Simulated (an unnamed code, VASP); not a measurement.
**BN in VASP and in the unnamed code**

Contents of INCAR:

```
ALGO     = Normal         # electronic algorithm
EDIFF    = 1E-6           # SCF threshold, eV
ENCUT    = 520            # plane-wave cutoff, eV
GGA      = PE             # functional
ISIF     = 2              # what is computed and relaxed
ISMEAR   = 1              # smearing method
IVDW     = 12             # dispersion correction
LASPH    = True           # aspherical terms in the spheres
LCHARG   = True           # write CHGCAR
LELF     = True           # ELF
LREAL    = False          # projectors in reciprocal space
LVHAR    = True         
LWAVE    = False          # write WAVECAR
NBANDS   = 16             # bands
NELM     = 100            # most SCF steps
PREC     = Accurate       # precision mode
SIGMA    = 0.05           # smearing width, eV
```

Contents of KPOINTS:

```
k-points
0
Gamma
  12 12 4
```

The input POSCAR:

```
BN
1.0
    2.5061127838      0.0000000000      0.0000000000
   -1.2530563919      2.1703573356      0.0000000000
    0.0000000000      0.0000000000      6.5923998870
B N
2 2
Direct
   -0.0147441159     -0.0294882317      0.5000000000
    0.3281296101      0.6562592202      0.0000000000
    0.0040157147      0.0080314294      0.0000000000
    0.6780458360      0.3560916720      0.5000000000
```

Input for the unnamed code:

```yaml
crystal:
  lattice:
    - [2.5061127838, 0.0, 0.0]
    - [-1.2530563919, 2.1703573356, 0.0]
    - [0.0, 0.0, 6.592399887]
  atoms:
    - { symbol: B, position: [-0.0147441159, -0.0294882317, 0.5] }
    - { symbol: B, position: [0.3281296101, 0.6562592202, 0.0] }
    - { symbol: "N", position: [0.0040157147, 0.0080314294, 0.0] }
    - { symbol: "N", position: [0.678045836, 0.356091672, 0.5] }
basis:
  ecutwfc: 520.0
kpoints:
  mp_grid: { grid: [12, 12, 4] }
hamiltonian:
  xc: pbe
  dispersion: d3bj
scf:
  occupations: { method: methfessel_paxton, width: 0.05 }
output:
  forces: true
  stress: true
  eigenvalues: true
```

Change from the starting cell: mode 4 frozen in at +0.000 Å and mode 10 at -0.064 Å (largest displacements).

Alike in both runs: task single point; functional PBE; dispersion D3(BJ); k mesh 12 × 12 × 4; occupations methfessel-paxton of order 1, width 0.05 eV; no spin polarisation.

|  | VASP | unnamed code |
| --- | --- | --- |
| version | VASP 6.6.1 | unnamed code |
| potentials or method | VASP PAW PBE potentials, release 64 (B, N) | scalar-relativistic, plane waves, PAW |
| plane-wave cutoff (eV) | 520 | 520 |
| valence electrons in the cell | 16 | 16 |

```csv
,VASP,unnamed code,unnamed code less VASP
gap on the k mesh at the Fermi level (eV),3.99,3.99,0.000
least direct gap on the mesh (eV),4.42,4.43,+0.003
pressure (GPa),3.1,3.1,+0.01
"traceless stress, the component that is largest in VASP (GPa)",11.87,11.77,-0.103
rms of the force components (eV/Å),2.375,2.385,+0.0109
```

Atom by atom the forces differ by 0.011 eV/Å (rms over components).

How long it took:

- unnamed code: 6.7 s of wall time on 1 thread of an Arm Neoverse V1, started by `dft run input.yaml --threads 1 --pin off --max-ram 2048MiB --backend cpu --events-out ev --progress --plain --runs-dir out`.

Each time is that of a single run on a shared host, so it is rough. A time includes anything else that the run computed. The unnamed code was a development build.
